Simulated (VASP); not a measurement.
# Mg64O65 (a cell with a defect) in VASP: notebook

Runs on Mg64O65 (a cell with a defect). Level: PBE. Tasks: single point.

Everything below comes from runs of VASP 6.6.1. Logs are shortened: lines on timing, memory, paths and dates and some standing lists are left out, and cuts for length are marked.

## Step 1: The cell of the first run

The cell holds a defect, 129 atoms: a = 12.033 Å, b = 12.033 Å, c = 12.033 Å, α = 60.00°, β = 60.00°, γ = 60.00°.

## Step 2: Single point, PBE

INCAR

```
SYSTEM = Mg64O65
ALGO = Normal
EDIFF = 1E-6
ENCUT = 520
GGA = PE
GGA_COMPAT = .False.
ISIF = 2
ISMEAR = -1
ISYM = -1
LASPH = .True.
LCHARG = .True.
LELF = .True.
LREAL = Auto
LVHAR = .True.
LWAVE = .False.
NBANDS = 329
NELM = 120
PREC = Accurate
SIGMA = 0.01
```

KPOINTS

```
explicit points
1
Reciprocal
  0.25000000   0.25000000   0.25000000 1
```

POSCAR

```
Mg64O65
1.0
    0.0000000000      8.5087624600      8.5087624600
    8.5087624600      0.0000000000      8.5087624600
    8.5087624600      8.5087624600      0.0000000000
Mg O
64 65
Direct
    0.0008843300      0.0005451800      0.0005561300
    0.0006804700      0.0014076600      0.2493791800
    0.0015709700     -0.0003630400      0.5014925100
    0.0014472200      0.0025164300      0.7502207600
    0.0006858200      0.2493444000      0.0014292200
    0.0003695400      0.2505366200      0.2505673800
[... 121 lines left out ...]
    0.8738276800      0.8773102500      0.8773188100
    0.1499620800      0.6497891400      0.6497525800
```

Potentials or basis: VASP PAW PBE potentials, release 64 (Mg, O).

On the command line:

```bash
> cat potpaw_PBE.64/Mg/POTCAR potpaw_PBE.64/O/POTCAR > POTCAR
> mpirun -np 1 vasp_std > vasp.out
```

OUTCAR:

```text
SYSTEM = Mg64O65
   EDIFF = 1E-6
   ENCUT = 520
   GGA = PE
   ISIF = 2
   ISMEAR = -1
   ISYM = -1
   LASPH = .True.
   LREAL = Auto
   NELM = 120
   PREC = Accurate

 ion  position               nearest neighbor table
   1  0.001  0.001  0.001-  80 2.11  68 2.12  77 2.12 113 2.13 116 2.13 125 2.13  13 3.00   4 3.00
                             5 3.00   2 3.00   8 3.00  14 3.00  17 3.00  20 3.01  29 3.01  53 3.01
   2  0.001  0.001  0.249-  65 2.12  77 2.12 113 2.12 114 2.12 126 2.14  78 2.14  15 2.93   5 2.98
                             1 3.00  17 3.00   6 3.00  54 3.00  18 3.01  50 3.01  30 3.01  51 3.02
   3  0.002  1.000  0.501-  79 2.12 115 2.13  66 2.13 127 2.13  78 2.13 114 2.14   7 3.00  16 3.00
                            31 3.00   4 3.01  19 3.01  52 3.01  18 3.01  55 3.02   6 3.02  51 3.03
   4  0.001  0.003  0.750-  79 2.07  67 2.10 116 2.11  80 2.13 115 2.14 128 2.15  16 2.93   8 2.95
                            20 2.99  19 3.00   7 3.00   1 3.00  56 3.00   3 3.01  32 3.02  49 3.02
   5  0.001  0.249  0.001-  65 2.12  68 2.12 113 2.12 117 2.12 120 2.14  72 2.14  12 2.93   2 2.98
                             1 3.00  17 3.00  54 3.00   6 3.00  21 3.01  53 3.01  24 3.01  57 3.02
   6  0.000  0.251  0.251- 118 2.12  66 2.12  69 2.12  65 2.13 114 2.13 117 2.13   7 3.00  10 3.00
                            22 3.00  18 3.00  21 3.00   2 3.00   5 3.00  58 3.00  55 3.00  54 3.01
   7  0.000  0.250  0.500- 119 2.12  70 2.12 118 2.13 115 2.13  66 2.13  67 2.13   8 2.99  23 2.99
                             4 3.00  19 3.00  11 3.00   3 3.00  55 3.00   6 3.00  59 3.01  10 3.01
   8  0.001  0.248  0.749-  71 2.07  67 2.10 116 2.11 119 2.13  68 2.14 120 2.15  12 2.93   4 2.95
                             7 2.99  23 3.00  20 3.00  56 3.00   1 3.00  24 3.01  11 3.01  53 3.02
   9  0.002  0.501  1.000-  76 2.12 121 2.13  69 2.13 124 2.13  72 2.13 117 2.14  10 3.00  16 3.00
[... 106 lines left out ...]
                            14 3.00  63 3.00  47 3.00  13 3.00  58 3.00  59 3.01  10 3.01  34 3.01
  63  0.749  0.749  0.501- 123 2.07 107 2.10 110 2.11 122 2.13 111 2.14 126 2.15  15 2.93  47 2.95
                            59 2.99  60 2.99  48 3.00  62 3.00  35 3.00  64 3.01  11 3.01  50 3.02
  64  0.751  0.749  0.749- 123 2.12 111 2.13 108 2.13 124 2.13 127 2.13 112 2.14  48 3.00  15 3.00
                            12 3.00  63 3.01  60 3.01  51 3.01  57 3.01  45 3.02  36 3.02  61 3.03
  65  0.126  0.125  0.125-   5 2.12  21 2.12   2 2.12  18 2.12  17 2.13   6 2.13
  66  0.126  0.125  0.375-  18 2.12  22 2.12   6 2.12   3 2.13   7 2.13  19 2.14
  67  0.126  0.125  0.625-   4 2.10  19 2.10  23 2.10   8 2.10  20 2.13   7 2.13
  68  0.125  0.125  0.876-   5 2.12   1 2.12  17 2.12  24 2.13  20 2.13   8 2.14
  69  0.126  0.375  0.125-  21 2.12  22 2.12   6 2.12   9 2.13  10 2.13  25 2.14
  70  0.125  0.374  0.374-  22 2.11   7 2.12  10 2.12  23 2.13  26 2.13  11 2.13
  71  0.125  0.367  0.625-  23 2.07   8 2.07  24 2.12  11 2.13  12 2.19  27 2.19
  72  0.126  0.377  0.874-   9 2.13  24 2.13  12 2.14  28 2.14   5 2.14  21 2.15
  73  0.126  0.625  0.125-  13 2.10  25 2.10  26 2.10  14 2.10  29 2.13  10 2.13
  74  0.125  0.625  0.367-  14 2.07  26 2.07  30 2.12  11 2.13  27 2.19  15 2.19
  75  0.101  0.601  0.601- 129 1.44  27 1.94  12 1.94  15 1.94  28 2.75  16 2.76  31 2.76
  76  0.126  0.626  0.884-  25 2.07  13 2.07   9 2.12  32 2.13  16 2.19  28 2.19
  77  0.125  0.876  0.125-   2 2.12   1 2.12  17 2.12  30 2.13  29 2.13  14 2.14
  78  0.126  0.874  0.377-  30 2.13   3 2.13  15 2.14  31 2.14   2 2.14  18 2.15
  79  0.126  0.884  0.626-  19 2.07   4 2.07   3 2.12  32 2.13  16 2.19  31 2.19
[... 316 lines left out ...]
   LORBIT       =      0    0 simple, 1 ext, 2 COOP (PROOUT), +10 PAW based schemes
   GGA     = PE    functional components
   LHFCALC =     F    Hartree Fock is set to
   AEXX    =    0.0000 exact exchange contribution
   IVDW    =     0    specifies the selected vdW correction
   LEPSILON=     F    determine dielectric tensor
   LRPA    =     F    only Hartree local field effects (RPA)
 non-spin polarized calculation
  energy-cutoff  :      520.00
  volume of cell :     1232.05
 maximum number of plane-waves:     33196
 NGX is ok and might be reduce to    90

 number of electron     517.9999904 magnetization

 Free energy of the ion-electron system (eV)
  ---------------------------------------------------
  ext. energy  EPLUGINS =         0.00000000
  ---------------------------------------------------
  free energy    TOTEN  =      -764.56347216 eV

  energy without entropy =     -764.56347216  energy(sigma->0) =     -764.56347216

 E-fermi :   3.6382     XC(G=0): -10.9655

 val. band max:        3.3757428720   @ k =   0.2500   0.2500   0.2500
 cond. band min:       7.7612213246   @ k =   0.2500   0.2500   0.2500
 fundamental gap:      4.3854784526
 Fermi energy:         3.6382125969

 k-point     1 :       0.2500    0.2500    0.2500
  band No.  band energies     occupation
      1     -18.1092      2.00000
      2     -14.0596      2.00000
      3     -13.7759      2.00000
      4     -13.6236      2.00000
      5     -13.6234      2.00000
      6     -13.5813      2.00000
[... 263 lines left out ...]
    270      10.3443      0.00000
    271      10.3444      0.00000
 [bands above 271 left out]

------------------------ aborting loop because EDIFF is reached ----------------------------------------

  FORCE on cell =-STRESS in cart. coord.  units (eV):
  Direction    XX          YY          ZZ          XY          YZ          ZX
  --------------------------------------------------------------------------------------
  -------------------------------------------------------------------------------------
  Total        7.6331010      7.6226297      7.6344116      2.8087883      2.8100319      2.8083216
  in kB        9.9261857      9.9125687      9.9278901      3.6525855      3.6542027      3.6519786
  external PRESSURE =       9.9222148 kB  Pullay stress =       0.0000000 kB

 VOLUME and BASIS-vectors are now :
 -----------------------------------------------------------------------------
  energy-cutoff  :      520.00
  volume of cell :     1232.05
      direct lattice vectors                 reciprocal lattice vectors
     0.000000000  8.508762460  8.508762460    -0.058762952  0.058762952  0.058762952
     8.508762460  0.000000000  8.508762460     0.058762952 -0.058762952  0.058762952
     8.508762460  8.508762460  0.000000000     0.058762952  0.058762952 -0.058762952

 POSITION                                       TOTAL-FORCE (eV/Angst)
 -----------------------------------------------------------------------------------
      0.00937      0.01226      0.01216         0.010551      0.003644      0.002693
      2.13389      2.12770      0.01777         0.000612     -0.005862      0.004754
     12.77275      4.28045      8.51904        -0.010073     -0.008878     -0.005643
      6.40486      6.39576      0.03373         0.001824      0.003366     -0.007931
      2.13377      0.01800      2.12745         0.001980      0.004861     -0.005993
      4.26377      2.13516      2.13490        -0.007469     -0.008773     -0.008265
[... 121 lines left out ...]
     14.92972     14.90009     14.90002         0.009659     -0.002359     -0.002644
     11.05749      6.80458      6.80489         0.116816      0.112791      0.110659
 -----------------------------------------------------------------------------------
    total drift:                                0.022680      0.006429      0.008835

  FREE ENERGIE OF THE ION-ELECTRON SYSTEM (eV)
  ---------------------------------------------------
  free  energy   TOTEN  =      -764.5634721649 eV

  energy  without entropy=     -764.5634721649  energy(sigma->0) =     -764.56347216
```

stdout:

```text
POSCAR found type information on POSCAR MgO
 POSCAR found :  2 types and     129 ions
 scaLAPACK will be used
 LDA part: xc-table for (Slater+PW92), standard interpolation
 POSCAR, INCAR and KPOINTS ok, starting setup
 FFT: planning ... GRIDC
 FFT: planning ... GRID_SOFT
 FFT: planning ... GRID
 WAVECAR not read
 entering main loop
```

Wall time 29 min (1 thread of Intel Xeon Platinum 8259CL at 2.50GHz (Skylake/Cascade Lake), shared host); peak memory 1.4 GiB.

What came out:

```yaml
Free_energy: -764.5635 eV
Pressure: 1.0 GPa
Largest_force: 0.204 eV/Å
Band_gap_on_the_k_mesh: 4.39 eV
```

Forces on the atoms (eV/Å):
```
Mg   0.011  0.004  0.003
Mg   0.001 -0.006  0.005
Mg  -0.010 -0.009 -0.006
Mg   0.002  0.003 -0.008
Mg   0.002  0.005 -0.006
Mg  -0.007 -0.009 -0.008
Mg  -0.004 -0.002 -0.002
Mg   0.005  0.008 -0.003
Mg  -0.009 -0.006 -0.009
Mg  -0.003 -0.002 -0.002
Mg   0.003  0.004  0.006
Mg  -0.004 -0.003  0.019
Mg   0.000 -0.007  0.003
Mg   0.005 -0.001  0.008
Mg  -0.006  0.019 -0.002
Mg  -0.010 -0.006 -0.006
Mg   0.001  0.004  0.004
Mg  -0.010 -0.009 -0.001
Mg  -0.009  0.001  0.001
Mg   0.003  0.008  0.000
Mg  -0.009 -0.002 -0.008
Mg  -0.005  0.002  0.002
Mg  -0.003  0.005  0.006
Mg   0.006  0.007  0.003
Mg  -0.007 -0.001  0.001
Mg  -0.001  0.005  0.006
Mg   0.020 -0.005 -0.003
Mg  -0.004 -0.008 -0.007
Mg   0.003  0.001  0.007
Mg   0.006  0.003  0.006
Mg  -0.005 -0.007 -0.009
Mg   0.000  0.001  0.002
Mg  -0.003 -0.003 -0.005
Mg  -0.003 -0.004  0.006
Mg   0.002  0.002  0.011
Mg   0.005  0.005 -0.001
Mg  -0.002  0.008 -0.003
Mg  -0.006  0.007  0.007
Mg  -0.007  0.003  0.002
Mg  -0.006 -0.001 -0.010
Mg   0.003  0.011  0.002
Mg  -0.005  0.001  0.004
Mg  -0.009 -0.009 -0.007
Mg   0.002  0.001 -0.010
Mg   0.005 -0.001  0.004
Mg  -0.007 -0.010 -0.002
Mg   0.002 -0.010  0.001
Mg   0.008  0.001  0.001
Mg   0.007 -0.001 -0.002
Mg   0.006 -0.005  0.007
Mg   0.002 -0.005  0.004
Mg  -0.003 -0.006 -0.010
Mg   0.006  0.008 -0.005
Mg  -0.003 -0.001 -0.002
Mg  -0.011 -0.010 -0.006
Mg   0.003  0.004 -0.007
Mg   0.003  0.003 -0.005
Mg  -0.010 -0.007 -0.009
Mg  -0.003 -0.004 -0.003
Mg   0.007  0.007 -0.002
Mg  -0.002 -0.009 -0.007
Mg   0.003 -0.006  0.004
Mg   0.006 -0.003  0.008
Mg   0.009  0.005  0.004
O    0.004  0.001  0.001
O    0.002  0.006  0.001
O    0.006  0.000  0.005
O   -0.002 -0.007  0.008
O    0.003  0.000  0.006
O   -0.001  0.001  0.001
O    0.003  0.011  0.004
O   -0.004  0.008 -0.003
O    0.004  0.004  0.000
O    0.002  0.004  0.010
O   -0.116 -0.119 -0.118
O   -0.004 -0.006  0.008
O   -0.003  0.007 -0.007
O   -0.003 -0.002  0.007
O   -0.004  0.009 -0.006
O    0.002 -0.002 -0.003
O    0.006  0.001  0.001
O    0.000 -0.004 -0.002
O    0.008 -0.007 -0.002
O   -0.001 -0.004  0.000
O    0.000 -0.003 -0.005
O   -0.006 -0.004 -0.004
O   -0.004  0.008 -0.003
O   -0.002  0.011 -0.003
O    0.008 -0.003 -0.007
O   -0.005 -0.003  0.008
O    0.009 -0.004 -0.004
O   -0.002  0.004 -0.004
O   -0.001  0.000 -0.003
O   -0.001 -0.003  0.010
O   -0.003 -0.003  0.003
O   -0.001  0.000  0.000
O    0.001 -0.001 -0.001
O    0.002  0.001  0.001
O    0.003  0.001  0.004
O   -0.001  0.000  0.006
O    0.001  0.000  0.002
O    0.002  0.001  0.002
O    0.004  0.002  0.002
O   -0.004 -0.003 -0.001
O    0.002  0.003  0.002
O    0.005  0.003  0.001
O    0.001  0.006  0.006
O   -0.007 -0.003  0.007
O   -0.001  0.006  0.001
O   -0.004 -0.001 -0.003
O   -0.007  0.007 -0.003
O   -0.004  0.001  0.001
O    0.002  0.001  0.001
O    0.003  0.003  0.002
O    0.001  0.005  0.002
O   -0.003 -0.005 -0.001
O    0.002  0.002  0.004
O    0.002  0.001  0.002
O    0.002  0.001 -0.001
O   -0.004 -0.005 -0.006
O    0.001  0.002  0.006
O    0.002 -0.001  0.001
O    0.011  0.003  0.003
O    0.008 -0.003 -0.004
O   -0.003 -0.001 -0.005
O   -0.004 -0.006 -0.004
O    0.009 -0.004 -0.004
O    0.010 -0.002 -0.003
O    0.117  0.113  0.111
```

Stress tensor (GPa, compression positive):
```
0.99 0.37 0.37
0.37 0.99 0.37
0.37 0.37 0.99
```

Levels at points of the mesh, in eV from the valence-band top:
| k point | band 257 | band 258 | band 259 | band 260 | band 261 | band 262 |
| --- | --- | --- | --- | --- | --- | --- |
| (0.25, 0.25, 0.25) | -0.40 | 0.00 | 0.00 | 4.39 | 5.31 | 5.87 |

## Step 3: Single point, PBE

INCAR

```
PREC = Accurate ; ENCUT = 520
EDIFF = 1E-6 ; ISMEAR = -1
SIGMA = 0.01 ; LREAL = Auto
LASPH = T ; NELM = 120
ALGO = Normal ; ISIF = 2
LWAVE = F ; LCHARG = F
GGA = PE ; NBANDS = 329
GGA_COMPAT = F ; ISYM = -1
```

KPOINTS is that of step 2.

POSCAR

```
Mg64O65
1.0
    0.0000000000      8.5087624600      8.5087624600
    8.5087624600      0.0000000000      8.5087624600
    8.5087624600      8.5087624600      0.0000000000
Mg O
64 65
Direct
    0.0006893000      0.0004118200     -0.0000793900
    0.0012263600      0.0022723000      0.2478260700
    0.0013708000     -0.0005333000      0.4993681200
    0.0004999100      0.0012937700      0.7505046700
    0.0005185900      0.2482065700      0.0033054500
    0.0000153800      0.2500508800      0.2514972000
[... 121 lines left out ...]
    0.8734681700      0.8770393300      0.8776033800
    0.1010358700      0.6008841200      0.6986111100
```

Potentials or basis: VASP PAW PBE potentials, release 64 (Mg, O).

On the command line:

```bash
> cat potpaw_PBE.64/Mg/POTCAR potpaw_PBE.64/O/POTCAR > POTCAR
> mpirun -np 1 vasp_std > vasp.out
```

OUTCAR:

```text
PREC = Accurate
   ENCUT = 520
   EDIFF = 1E-6
   ISMEAR = -1
   LREAL = Auto
   LASPH = T
   NELM = 120
   ISIF = 2
   GGA = PE
   ISYM = -1

 ion  position               nearest neighbor table
   1  0.001  0.000  1.000-  77 2.11  80 2.12  68 2.12 116 2.13 125 2.13 113 2.13   4 3.00   8 3.00
                            14 3.00   2 3.00   5 3.00  13 3.00  20 3.00  29 3.01  17 3.01  49 3.01
   2  0.001  0.002  0.248-  78 2.07  65 2.10 113 2.11  77 2.13 114 2.14 126 2.15  15 2.93   5 2.95
                            17 2.99   6 3.00  18 3.00   1 3.00  54 3.00   3 3.01  30 3.02  50 3.02
[... 768 lines left out ...]
  in kB        9.9575694      9.9569655      9.8642671      3.6899867     -5.2362174     -5.2384916
  external PRESSURE =       9.9262674 kB  Pullay stress =       0.0000000 kB

 VOLUME and BASIS-vectors are now :
 -----------------------------------------------------------------------------
  energy-cutoff  :      520.00
  volume of cell :     1232.05
      direct lattice vectors                 reciprocal lattice vectors
     0.000000000  8.508762460  8.508762460    -0.058762952  0.058762952  0.058762952
     8.508762460  0.000000000  8.508762460     0.058762952 -0.058762952  0.058762952
     8.508762460  8.508762460  0.000000000     0.058762952  0.058762952 -0.058762952

 POSITION                                       TOTAL-FORCE (eV/Angst)
 -----------------------------------------------------------------------------------
      8.51159      8.51395      0.00937        -0.001407      0.003077      0.002609
      2.12803      2.11913      0.02977        -0.001850      0.003569      0.003822
     12.75323      4.26067      8.51589        -0.005379      0.000477      0.000763
      6.39687      6.39012      0.01526        -0.001302      0.001609     -0.000076
      2.14006      0.03254      2.11634         0.000732      0.004372      0.002841
      4.26755      2.14006      2.12775        -0.003063     -0.000384     -0.000352
[... 121 lines left out ...]
     14.92984     14.89945     14.89465         0.005407     -0.002590     -0.000276
     11.05710      6.80401      5.97247         0.135855      0.135809     -0.152224
 -----------------------------------------------------------------------------------
    total drift:                                0.010160     -0.002690      0.010810

  FREE ENERGIE OF THE ION-ELECTRON SYSTEM (eV)
  ---------------------------------------------------
  free  energy   TOTEN  =      -764.5912117318 eV

  energy  without entropy=     -764.5912117318  energy(sigma->0) =     -764.59121173
```

OSZICAR:

```text
N       E                     dE             d eps       ncg     rms          rms(c)
DAV:   1     0.308877995834E+04    0.30888E+04   -0.25896E+05   666   0.145E+03
DAV:   2    -0.606100573408E+03   -0.36949E+04   -0.36212E+04   787   0.311E+02
DAV:   3    -0.861979199636E+03   -0.25588E+03   -0.25459E+03   788   0.871E+01
[... 11 lines left out ...]
DAV:  15    -0.764591218770E+03   -0.40535E-05   -0.51579E-04   756   0.468E-02    0.268E-02
DAV:  16    -0.764591216405E+03    0.23653E-05   -0.70955E-05   764   0.170E-02    0.193E-02
DAV:  17    -0.764591214241E+03    0.21641E-05   -0.15903E-05   772   0.849E-03    0.119E-02
DAV:  18    -0.764591212305E+03    0.19357E-05   -0.80836E-06   740   0.648E-03    0.485E-03
DAV:  19    -0.764591211732E+03    0.57337E-06   -0.34656E-06   596   0.399E-03
   1 F= -.76459121E+03 E0= -.76459121E+03  d E =-.433704E-14
```

Wall time 28 min (1 thread of Intel Xeon Platinum 8259CL at 2.50GHz (Skylake/Cascade Lake), shared host); peak memory 1.4 GiB.

Results:

* Free energy: -764.5912 eV
* Pressure: 1.0 GPa
* Largest force: 0.249 eV/Å
* Band gap on the k mesh: 4.43 eV

Forces in eV/Å, atoms in the order of the input:
```
Mg  -0.001  0.003  0.003
Mg  -0.002  0.004  0.004
Mg  -0.005  0.000  0.001
Mg  -0.001  0.002  0.000
Mg   0.001  0.004  0.003
Mg  -0.003  0.000  0.000
Mg  -0.003  0.000  0.001
Mg  -0.001  0.001  0.001
Mg  -0.002 -0.001  0.002
Mg  -0.001  0.000  0.003
Mg   0.001  0.001  0.007
Mg   0.007  0.007  0.008
Mg  -0.006  0.006  0.000
Mg  -0.004  0.006  0.002
Mg  -0.011  0.009  0.009
Mg  -0.011  0.011 -0.007
Mg   0.003  0.002 -0.002
Mg  -0.002 -0.004 -0.003
Mg  -0.001 -0.001 -0.002
Mg   0.001  0.000 -0.002
Mg   0.000 -0.003 -0.004
Mg   0.001 -0.002 -0.002
Mg   0.001 -0.002  0.000
Mg   0.003  0.000 -0.001
Mg   0.005 -0.006 -0.001
Mg   0.006 -0.005  0.002
Mg   0.009 -0.011  0.008
Mg   0.012 -0.011 -0.007
Mg   0.001  0.001 -0.004
Mg   0.004  0.003 -0.003
Mg  -0.007 -0.008 -0.010
Mg  -0.001 -0.001 -0.006
Mg  -0.001 -0.002 -0.002
Mg   0.001  0.000 -0.003
Mg   0.000  0.000  0.001
Mg   0.001  0.001  0.000
Mg  -0.001 -0.002  0.000
Mg   0.002  0.000 -0.001
Mg   0.002  0.000  0.001
Mg  -0.001 -0.001 -0.003
Mg   0.002 -0.001  0.002
Mg   0.004 -0.002  0.003
Mg   0.001 -0.005  0.000
Mg   0.002 -0.001  0.000
Mg   0.002  0.003 -0.002
Mg  -0.003 -0.003 -0.003
Mg  -0.001 -0.002 -0.003
Mg   0.001  0.000 -0.002
Mg  -0.002  0.000  0.000
Mg   0.000  0.002 -0.001
Mg  -0.001  0.002  0.001
Mg  -0.001 -0.001 -0.003
Mg  -0.001 -0.001  0.002
Mg   0.001  0.002  0.001
Mg  -0.003 -0.002  0.000
Mg  -0.001  0.000 -0.001
Mg   0.004  0.001  0.003
Mg  -0.001 -0.002  0.000
Mg   0.000 -0.002  0.001
Mg   0.000 -0.001  0.001
Mg  -0.003  0.000 -0.003
Mg  -0.002  0.001 -0.002
Mg  -0.002  0.001  0.001
Mg   0.000  0.003  0.000
O    0.003  0.002  0.001
O    0.000  0.000  0.006
O    0.003  0.002  0.002
O    0.000  0.000  0.004
O   -0.001  0.004  0.003
O   -0.003  0.000  0.000
O   -0.006  0.005 -0.007
O   -0.005 -0.003  0.005
O    0.003  0.002  0.001
O   -0.001 -0.001 -0.006
O   -0.139 -0.138  0.154
O    0.001  0.001  0.013
O    0.002 -0.002 -0.001
O   -0.002  0.005 -0.004
O    0.004  0.004  0.005
O   -0.003 -0.001 -0.002
O    0.005  0.002  0.002
O   -0.003 -0.001  0.000
O    0.004  0.000  0.000
O   -0.001 -0.002  0.001
O   -0.003  0.001 -0.003
O   -0.008  0.001 -0.001
O   -0.005  0.004 -0.003
O   -0.002  0.006  0.001
O   -0.003  0.001 -0.001
O    0.005 -0.003 -0.005
O    0.004  0.006  0.005
O   -0.001 -0.002 -0.002
O    0.003  0.003  0.002
O    0.000  0.000  0.006
O   -0.002 -0.001 -0.002
O   -0.003 -0.002  0.003
O    0.003  0.002  0.001
O   -0.001 -0.002  0.004
O    0.003  0.002  0.002
O    0.002  0.001  0.005
O   -0.002  0.004 -0.002
O   -0.004 -0.001 -0.001
O    0.001  0.005  0.000
O   -0.004  0.001 -0.003
O    0.003  0.002  0.002
O    0.000  0.000  0.006
O    0.003  0.002  0.001
O   -0.002  0.000  0.004
O    0.002  0.004  0.001
O   -0.002 -0.002  0.000
O    0.000  0.004 -0.001
O   -0.003 -0.001  0.000
O    0.003 -0.002 -0.001
O   -0.002 -0.004 -0.001
O    0.005  0.000  0.001
O    0.002 -0.004 -0.003
O   -0.001 -0.002 -0.005
O    0.004  0.003 -0.003
O    0.000  0.000 -0.004
O    0.000 -0.001 -0.008
O    0.004 -0.002  0.002
O   -0.001 -0.004  0.001
O    0.006 -0.006 -0.008
O   -0.003 -0.005  0.004
O    0.002 -0.003 -0.004
O    0.001 -0.009 -0.002
O    0.005 -0.005 -0.003
O    0.005 -0.003  0.000
O    0.136  0.136 -0.152
```
